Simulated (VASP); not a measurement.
# Ta2H: single point with PBE

The system is Ta2H.

```xyz
3
Lattice="0.0000 2.8155 2.8155 2.8155 0.0000 2.8155 2.8155 2.8155 0.0000" Properties=species:S:1:pos:R:3 pbc="T T T"
Ta    1.4077    1.4077    1.4077
Ta    4.2232    4.2232    4.2232
H     2.8155    2.8155    2.8155
```

The cell was generated, and may not be a known phase.

```yaml
Program: VASP 6.6.1
Task: single point
Functional: PBE
Potentials_or_basis: VASP PAW PBE potentials, release 64 (Ta_pv, H)
Cutoff: 500 eV
k_mesh: 6 × 6 × 6
Occupations: gaussian, width 0.1 eV
Spin: no spin polarisation
```

| Quantity | Value |
| --- | --- |
| Pressure | -8.6 GPa |
| Band gap on the k mesh | zero (an odd number of electrons rules out a gap without spin polarisation) |

Levels at points of the mesh, in eV from the Fermi level:
| k point | band 9 | band 10 | band 11 | band 12 | band 13 | band 14 | band 15 | band 16 |
| --- | --- | --- | --- | --- | --- | --- | --- | --- |
| (0.00, 0.00, 0.00) | -2.76 | -2.71 | -2.71 | -2.71 | 0.97 | 5.16 | 5.16 | 5.16 |
| (0.50, 0.00, 0.00) | -0.50 | -0.50 | -0.20 | -0.20 | 1.60 | 1.60 | 1.65 | 1.65 |
| (0.50, 0.50, 0.00) | -2.27 | -1.85 | -1.82 | 1.66 | 1.66 | 2.49 | 2.49 | 3.66 |

Run time: 11 s on 1 thread of Intel Xeon 8481C (shared host), peak memory 0.17 GiB.

Caveat: the cell stands under tension; spin-orbit coupling is left out, which moves the levels of the heavy elements.
